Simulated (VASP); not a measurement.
# YNbSe4 (F-43m) in VASP: further runs

Runs on YNbSe4. Level: PBE. Tasks: single point, relaxation of cell and atoms.

Program: VASP 6.6.1. These are calculated values, not measurements. Logs are shortened: lines on timing, memory, paths and dates and some standing lists are left out, and cuts for length are marked.

## 1. The cell of the first run

The structure is cubic, space group F-43m (No. 216). Conventional cell: a = 8.095 Å, b = 8.095 Å, c = 8.095 Å, α = 90.00°, β = 90.00°, γ = 90.00°. Y (site symmetry -43m) has 12 Se at 3.36 Å and 4 Nb at 3.51 Å within 4.4 Å. Nb (site symmetry -43m) has 12 Se at 3.35 Å and 4 Y at 3.51 Å within 4.4 Å. Se (site symmetry 3m) has 6 Se at 2.85 to 2.87 Å and 3 Nb at 3.35 Å and 3 Y at 3.36 Å within 3.8 Å.

The cell was generated, and may not be a known phase.

## 2. Single point, PBE, collinear spin

File INCAR:

```
PREC = Accurate
ENCUT = 520
EDIFF = 1E-6
ISMEAR = 0
SIGMA = 0.1
LREAL = False
LASPH = True
NELM = 150
ALGO = Normal
ISIF = 2
LWAVE = False
LCHARG = False
ISPIN = 2
MAGMOM = 0.17 2.04 0.01 0.01 0.01 0.01
LORBIT = 11
LMAXMIX = 4
GGA = PE
NBANDS = 37
```

File KPOINTS:

```
Automatic mesh
0
Gamma
  4 4 4
```

File POSCAR:

```
YNbSe4
1.0
    0.0000000000      4.0473810954      4.0473810954
    4.0473810954      0.0000000000      4.0473810954
    4.0473810954      4.0473810954      0.0000000000
Y Nb Se
1 1 4
Direct
    0.0000000000      0.0000000000      0.0000000000
    0.7500000000      0.7500000000      0.7500000000
    0.8737278417      0.3754240528      0.3754240528
    0.3754240528      0.3754240528      0.3754240528
    0.3754240528      0.8737278417      0.3754240528
    0.3754240528      0.3754240528      0.8737278417
```

Potentials or basis: VASP PAW PBE potentials, release 64 (Y_sv, Nb_sv, Se).

Run with:

```console
$ cat potpaw_PBE.64/Y_sv/POTCAR potpaw_PBE.64/Nb_sv/POTCAR potpaw_PBE.64/Se/POTCAR > POTCAR
$ mpirun -np 1 vasp_std > vasp.out
```

OUTCAR:

```text
PREC = Accurate
   ENCUT = 520
   EDIFF = 1E-6
   ISMEAR = 0
   LREAL = False
   LASPH = True
   NELM = 150
   ISIF = 2
   ISPIN = 2
   LORBIT = 11
   GGA = PE

 ion  position               nearest neighbor table
   1  0.000  0.000  0.000-   3 3.36   5 3.36   3 3.36   6 3.36   5 3.36   6 3.36   4 3.36   4 3.36
                             4 3.36   3 3.36   5 3.36   6 3.36   2 3.51   2 3.51   2 3.51   2 3.51
   2  0.750  0.750  0.750-   1 3.51   1 3.51   1 3.51   1 3.51
   3  0.874  0.375  0.375-   1 3.36   1 3.36   1 3.36
   4  0.375  0.375  0.375-   1 3.36   1 3.36   1 3.36
   5  0.375  0.874  0.375-   1 3.36   1 3.36   1 3.36
   6  0.375  0.375  0.874-   1 3.36   1 3.36   1 3.36

  LATTYP: Found a face centered cubic cell.
 ALAT       =     8.0947621908

  Lattice vectors:

 A1 = (   0.0000000000,   4.0473810954,   4.0473810954)
 A2 = (   4.0473810954,   0.0000000000,   4.0473810954)
 A3 = (   4.0473810954,   4.0473810954,   0.0000000000)

Analysis of symmetry for initial positions (statically):
=====================================================================
 Subroutine PRICEL returns:
 Original cell was already a primitive cell.

 Routine SETGRP: Setting up the symmetry group for a
 face centered cubic supercell.

 Subroutine GETGRP returns: Found 24 space group operations
 (whereof 24 operations were pure point group operations)
 out of a pool of 48 trial point group operations.

The static configuration has the point symmetry T_d .

Analysis of symmetry for dynamics (positions and initial velocities):
=====================================================================
 Subroutine PRICEL returns:
 Original cell was already a primitive cell.

 Routine SETGRP: Setting up the symmetry group for a
 face centered cubic supercell.

 Subroutine GETGRP returns: Found 24 space group operations
 (whereof 24 operations were pure point group operations)
 out of a pool of 48 trial point group operations.

The dynamic configuration has the point symmetry T_d .

Analysis of structural, dynamic, and magnetic symmetry:
=====================================================================
 Subroutine PRICEL returns:
 Original cell was already a primitive cell.

 Routine SETGRP: Setting up the symmetry group for a
 face centered cubic supercell.

 Subroutine GETGRP returns: Found 24 space group operations
 (whereof 24 operations were pure point group operations)
 out of a pool of 48 trial point group operations.

The overall configuration has the point symmetry T_d .

 Subroutine INISYM returns: Found 24 space group operations
 (whereof 24 operations are pure point group operations),
 and found     1 'primitive' translations

----------------------------------------------------------------------------------------

                                     Primitive cell

  volume of cell :     132.6027

  direct lattice vectors                    reciprocal lattice vectors
     0.000000000  4.047381095  4.047381095    -0.123536674  0.123536674  0.123536674
     4.047381095  0.000000000  4.047381095     0.123536674 -0.123536674  0.123536674
     4.047381095  4.047381095  0.000000000     0.123536674  0.123536674 -0.123536674

  length of vectors
     5.723861237  5.723861237  5.723861237     0.213971796  0.213971796  0.213971796

  position of ions in fractional coordinates (direct lattice)
     0.000000000  0.000000000  0.000000000
     0.750000000  0.750000000  0.750000000
     0.873727842  0.375424053  0.375424053
     0.375424053  0.375424053  0.375424053
     0.375424053  0.873727842  0.375424053
     0.375424053  0.375424053  0.873727842

  ion indices of the primitive-cell ions
   primitive index   ion index
                 1           1
                 2           2
                 3           3
                 4           4
                 5           5
                 6           6

----------------------------------------------------------------------------------------

 KPOINTS: Automatic mesh

Automatic generation of k-mesh.
 Grid dimensions read from file:
 generate k-points for:    4    4    4

 Generating k-lattice:

  Cartesian coordinates                     Fractional coordinates (reciprocal lattice)
    -0.030884169  0.030884169  0.030884169     0.250000000  0.000000000  0.000000000
     0.030884169 -0.030884169  0.030884169     0.000000000  0.250000000  0.000000000
     0.030884169  0.030884169 -0.030884169     0.000000000  0.000000000  0.250000000

  Length of vectors
     0.053492949  0.053492949  0.053492949

  Shift w.r.t. Gamma in fractional coordinates (k-lattice)
     0.000000000  0.000000000  0.000000000

 Subroutine IBZKPT returns following result:
 ===========================================

 Found      8 irreducible k-points:

 Following reciprocal coordinates:
            Coordinates               Weight
  0.000000  0.000000  0.000000      1.000000
  0.250000  0.000000  0.000000      8.000000
  0.500000  0.000000  0.000000      4.000000
  0.250000  0.250000  0.000000      6.000000
  0.500000  0.250000  0.000000     24.000000
 -0.250000  0.250000  0.000000     12.000000
  0.500000  0.500000  0.000000      3.000000
 -0.250000  0.500000  0.250000      6.000000
   k-points           NKPTS =      8   k-points in BZ     NKDIM =      8   number of bands    NBANDS=     37
   number of dos      NEDOS =    301   number of ions     NIONS =      6
   total plane-waves  NPLWV = 110592
   dimension x,y,z NGX =    48 NGY =   48 NGZ =   48
   dimension x,y,z NGXF=    96 NGYF=   96 NGZF=   96
   ions per type =               1   1   4
   NGX,Y,Z   is equivalent  to a cutoff of  13.94, 13.94, 13.94 a.u.
   NGXF,Y,Z  is equivalent  to a cutoff of  27.88, 27.88, 27.88 a.u.
 SYSTEM =  unknown system
   PREC   = accura    normal or accurate (medium, high low for compatibility)
   ISTART =      0    job   : 0-new  1-cont  2-samecut
   ICHARG =      2    charge: 1-file 2-atom 10-const
   ISPIN  =      2    spin polarized calculation?
   LNONCOLLINEAR =      F non collinear calculations
   LSORBIT =      F    spin-orbit coupling
   LASPH  =      T    aspherical Exc in radial PAW
   ENCUT  =  520.0 eV  38.22 Ry    6.18 a.u.  10.64 10.64 10.64*2*pi/ulx,y,z
   NELM   =    150;   NELMIN=  2; NELMDL= -5     # of ELM steps
   EDIFF  = 0.1E-05   stopping-criterion for ELM
   LREAL  =      F    real-space projection
   EDIFFG = 0.1E-04   stopping-criterion for IOM
   NSW    =      0    number of steps for IOM
   IBRION =     -1    ionic relax: 0-MD 1-quasi-New 2-CG
   NFREE  =      0    steps in history (QN), initial steepest desc. (CG)
   ISIF   =      2    stress and relaxation
   ISYM   =      2    0-nonsym 1-usesym 2-fastsym
   POTIM  = 0.5000    time-step for ionic-motion
   TEBEG  =    0.0;   TEEND  =   0.0 temperature during run
   PSTRESS=    0.0 pullay stress
   NELECT =      48.0000    total number of electrons
   NUPDOWN=      -1.0000    fix difference up-down
   EMIN   =  10.00;   EMAX   =-10.00  energy-range for DOS
   EFERMI =   0.00;   METHOD = LEGACY
   ISMEAR =     0;   SIGMA  =   0.10  broadening in eV -4-tet -1-fermi 0-gaus
   EFERMI_NEDOS =   21; number of points for ismear=-14 and -15
   IALGO  =     38    algorithm
   IMIX   =      4    mixing-type and parameters
     AMIX     =   0.40;   BMIX     =  1.00
     AMIX_MAG =   1.60;   BMIX_MAG =  1.00
  volume/ion in A,a.u.               =      22.10       149.14
  Fermi-wavevector in a.u.,A,eV,Ry     =   1.166732  2.204804 18.521118  1.361264
  Thomas-Fermi vector in A             =   2.303241
   LORBIT       =     11    0 simple, 1 ext, 2 COOP (PROOUT), +10 PAW based schemes
   GGA     = PE    functional components
   LHFCALC =     F    Hartree Fock is set to
   AEXX    =    0.0000 exact exchange contribution
   IVDW    =     0    specifies the selected vdW correction
   LEPSILON=     F    determine dielectric tensor
   LRPA    =     F    only Hartree local field effects (RPA)
 spin polarized calculation
 Gauss-broadening in eV      SIGMA  =   0.10
  energy-cutoff  :      520.00
  volume of cell :      132.60
 maximum number of plane-waves:      3591
 NGX is ok and might be reduce to    48

 number of electron      47.9999999 magnetization       2.6360963

 Free energy of the ion-electron system (eV)
  ---------------------------------------------------
  ext. energy  EPLUGINS =         0.00000000
  ---------------------------------------------------
  free energy    TOTEN  =       -28.09604484 eV

  energy without entropy =      -28.06605422  energy(sigma->0) =      -28.08104953

 E-fermi :   6.4883     XC(G=0): -10.5186

 val. band max:        6.4722897880   @ k =   0.2500   0.2500   0.0000
 cond. band min:       6.4954763009   @ k =  -0.2500   0.5000   0.2500
 fundamental gap:      0.0231865130
 Fermi energy:         6.4883099552

 spin component 1

 k-point     1 :       0.0000    0.0000    0.0000
  band No.  band energies     occupation
      1     -49.4783      1.00000
      2     -37.1676      1.00000
      3     -25.6014      1.00000
      4     -25.6014      1.00000
      5     -25.6014      1.00000
      6     -17.1283      1.00000
[... 28 lines left out ...]
     35       9.6324      0.00000
     36       9.8956      0.00000

 k-point     2 :       0.2500    0.0000    0.0000
  band No.  band energies     occupation
      1     -49.4783      1.00000
      2     -37.1676      1.00000
      3     -25.6017      1.00000
      4     -25.6015      1.00000
      5     -25.6015      1.00000
      6     -17.1332      1.00000
[... 28 lines left out ...]
     35       9.6427      0.00000
     36      10.1830      0.00000
[... 193 lines left out ...]
     35       9.8012      0.00000
     36      10.1651      0.00000

 k-point     8 :      -0.2500    0.5000    0.2500
  band No.  band energies     occupation
      1     -49.4783      1.00000
      2     -37.1676      1.00000
      3     -25.6022      1.00000
      4     -25.6019      1.00000
      5     -25.6014      1.00000
      6     -17.1348      1.00000
[... 28 lines left out ...]
     35      10.6421      0.00000
     36      10.9136      0.00000
 Fermi energy:         6.4883099552

 spin component 2

 k-point     1 :       0.0000    0.0000    0.0000
  band No.  band energies     occupation
      1     -48.4117      1.00000
      2     -37.0980      1.00000
      3     -24.3806      1.00000
      4     -24.3806      1.00000
      5     -24.3806      1.00000
      6     -17.0433      1.00000
[... 28 lines left out ...]
     35       9.7196      0.00000
     36      10.1247      0.00000

 k-point     2 :       0.2500    0.0000    0.0000
  band No.  band energies     occupation
      1     -48.4117      1.00000
      2     -37.0979      1.00000
      3     -24.3810      1.00000
      4     -24.3807      1.00000
      5     -24.3807      1.00000
      6     -17.0482      1.00000
[... 28 lines left out ...]
     35       9.8262      0.00000
     36      10.5131      0.00000
[... 193 lines left out ...]
     35      10.3079      0.00000
     36      10.4827      0.00000

 k-point     8 :      -0.2500    0.5000    0.2500
  band No.  band energies     occupation
      1     -48.4117      1.00000
      2     -37.0979      1.00000
      3     -24.3815      1.00000
      4     -24.3811      1.00000
      5     -24.3806      1.00000
      6     -17.0499      1.00000
[... 28 lines left out ...]
     35      11.0657      0.00000
     36      11.3876      0.00000
 [bands above 36 left out]

------------------------ aborting loop because EDIFF is reached ----------------------------------------

  FORCE on cell =-STRESS in cart. coord.  units (eV):
  Direction    XX          YY          ZZ          XY          YZ          ZX
  --------------------------------------------------------------------------------------
  -------------------------------------------------------------------------------------
  Total       -0.0223729     -0.0223729     -0.0223729      0.0000000     -0.0000000      0.0000000
  in kB       -0.2703219     -0.2703219     -0.2703219      0.0000000     -0.0000000      0.0000000
  external PRESSURE =      -0.2703219 kB  Pullay stress =       0.0000000 kB

 VOLUME and BASIS-vectors are now :
 -----------------------------------------------------------------------------
  energy-cutoff  :      520.00
  volume of cell :      132.60
      direct lattice vectors                 reciprocal lattice vectors
     0.000000000  4.047381095  4.047381095    -0.123536674  0.123536674  0.123536674
     4.047381095  0.000000000  4.047381095     0.123536674 -0.123536674  0.123536674
     4.047381095  4.047381095  0.000000000     0.123536674  0.123536674 -0.123536674

 POSITION                                       TOTAL-FORCE (eV/Angst)
 -----------------------------------------------------------------------------------
      0.00000      0.00000      0.00000        -0.000000     -0.000000     -0.000000
      6.07107      6.07107      6.07107        -0.000000     -0.000000     -0.000000
      3.03897      5.05579      5.05579        -0.026598      0.026598      0.026598
      3.03897      3.03897      3.03897        -0.026598     -0.026598     -0.026598
      5.05579      3.03897      5.05579         0.026598     -0.026598      0.026598
      5.05579      5.05579      3.03897         0.026598      0.026598     -0.026598
 -----------------------------------------------------------------------------------
    total drift:                               -0.000000     -0.000000     -0.000000

  FREE ENERGIE OF THE ION-ELECTRON SYSTEM (eV)
  ---------------------------------------------------
  free  energy   TOTEN  =       -28.0960448360 eV

  energy  without entropy=      -28.0660542159  energy(sigma->0) =      -28.08104953

 total charge

# of ion       s       p       d       f       tot
--------------------------------------------------
    1        2.174   6.151   0.867   0.029   9.221
    2        2.121   5.908   2.495   0.000  10.524
    3        1.537   2.123   0.066   0.000   3.727
    4        1.537   2.123   0.066   0.000   3.727
    5        1.537   2.123   0.066   0.000   3.727
    6        1.537   2.123   0.066   0.000   3.727
--------------------------------------------------
tot         10.442  20.553   3.628   0.029  34.652

 magnetization (x)

# of ion       s       p       d       f       tot
--------------------------------------------------
    1        0.011   0.047   0.119   0.004   0.181
    2        0.027   0.017   1.539   0.000   1.583
    3        0.004  -0.005   0.006   0.000   0.005
    4        0.004  -0.005   0.006   0.000   0.005
    5        0.004  -0.005   0.006   0.000   0.005
    6        0.004  -0.005   0.006   0.000   0.005
--------------------------------------------------
tot          0.055   0.043   1.683   0.004   1.785
```

Wall time 4.2 min (1 thread of Intel Xeon 6975P-C (Granite Rapids), shared host); peak memory 0.44 GiB.

What came out:

* Free energy: -28.0960 eV
* Pressure: 0.0 GPa
* Largest force: 0.046 eV/Å
* Net moment: 2.64 μB per cell
* Site moments: Y +0.18; Nb +1.58; Se +0.01 μB
* Valence electrons inside the program's atomic spheres: Y 9.22; Nb 10.52; Se 3.73

Forces on the atoms (eV/Å):
```
Y    0.000  0.000  0.000
Nb   0.000  0.000  0.000
Se  -0.027  0.027  0.027
Se  -0.027 -0.027 -0.027
Se   0.027 -0.027  0.027
Se   0.027  0.027 -0.027
```

Levels at points of the mesh, in eV from the Fermi level:
Spin up:
| k point | band 21 | band 22 | band 23 | band 24 | band 25 | band 26 | band 27 | band 28 | band 29 | band 30 |
| --- | --- | --- | --- | --- | --- | --- | --- | --- | --- | --- |
| (0.00, 0.00, 0.00) | -0.77 | -0.77 | 0.62 | 0.62 | 0.73 | 0.73 | 0.73 | 1.57 | 1.57 | 1.57 |
| (0.50, 0.00, 0.00) | -2.83 | -1.65 | -0.30 | -0.30 | 0.14 | 0.18 | 0.18 | 0.82 | 1.35 | 1.35 |
| (0.50, 0.50, 0.00) | -2.98 | -2.98 | -1.03 | -1.03 | -0.40 | -0.15 | 0.99 | 1.27 | 1.27 | 1.51 |
Spin down:
```
           k point  band 18  band 19  band 20  band 21  band 22  band 23  band 24  band 25  band 26  band 27
(0.00, 0.00, 0.00)    -5.05    -1.20     0.33     0.33     0.33     0.70     0.70     0.70     1.86     1.86
(0.50, 0.00, 0.00)    -3.46    -3.07    -3.07    -2.74    -0.80     0.78     0.79     0.79     1.03     1.15
(0.50, 0.50, 0.00)    -3.32    -3.13    -3.06    -2.91    -2.91     0.03     0.03     0.81     0.96     1.43
```

(Continued in part 2 of 2.)
